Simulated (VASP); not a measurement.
Here is a VASP 6.6.1 calculation.

File INCAR:

```
SYSTEM = AgB2
PREC     = Accurate       ! precision mode
ENCUT    = 520            ! plane-wave cutoff, eV
EDIFF    = 1E-6           ! SCF threshold, eV
ISMEAR   = -1             ! smearing method
SIGMA    = 0.05           ! smearing width, eV
LREAL    = .False.        ! projectors in reciprocal space
LASPH    = .True.         ! aspherical terms in the spheres
NELM     = 100            ! most SCF steps
ALGO     = Normal         ! electronic algorithm
ISIF     = 2              ! what is computed and relaxed
LWAVE    = .False.        ! write WAVECAR
LCHARG   = .True.         ! write CHGCAR
GGA      = PS             ! functional
LELF     = .True.         ! ELF
LVHAR    = .True.       
NBANDS   = 16             ! bands
```

Contents of KPOINTS:

```
regular mesh
0
Gamma
  16 16 13
  0 0 0
```

POSCAR

```
AgB2
1.0
    3.0000016405     -0.0300000164     -0.0300000164
   -1.5259815966      2.6130776403     -0.0109807681
   -0.0324000000     -0.0324000000      3.2400000000
Ag B
1 2
Direct
    0.0000000000      0.0000000000      0.0000000000
    0.3333333333      0.6666666667      0.5000000000
    0.6666666667      0.3333333333      0.5000000000
```

Potentials or basis: VASP PAW PBE potentials, release 64 (Ag, B).

Command:

```sh
$ cat potpaw_PBE.64/Ag/POTCAR potpaw_PBE.64/B/POTCAR > POTCAR
$ mpirun -np 1 vasp_std > vasp.out
```

(1) What does it give for the largest force?

(2) Predict the pressure.

(3) Estimate the band gap on the k mesh.

## Answers

(1) 0.123 eV/Å.

(2) 47.0 GPa.

(3) zero (an odd number of electrons rules out a gap without spin polarisation).

Caveat: the cell differs from its parent crystal (equal xy, yz and zx shear strains of -2 %); the stress differs along the axes, from 37 to 68 GPa; the PAW data sets were made with another functional, which shifts forces and pressure a little; an odd number of electrons without spin polarisation forces a metal; a magnetic or distorted state may lie lower.

Time and hardware: the PBEsol single point behind this (3 atoms in its input) took 6.6 min of wall time on one MPI rank of Intel Xeon 8481C. The host was shared, so the time is rough.
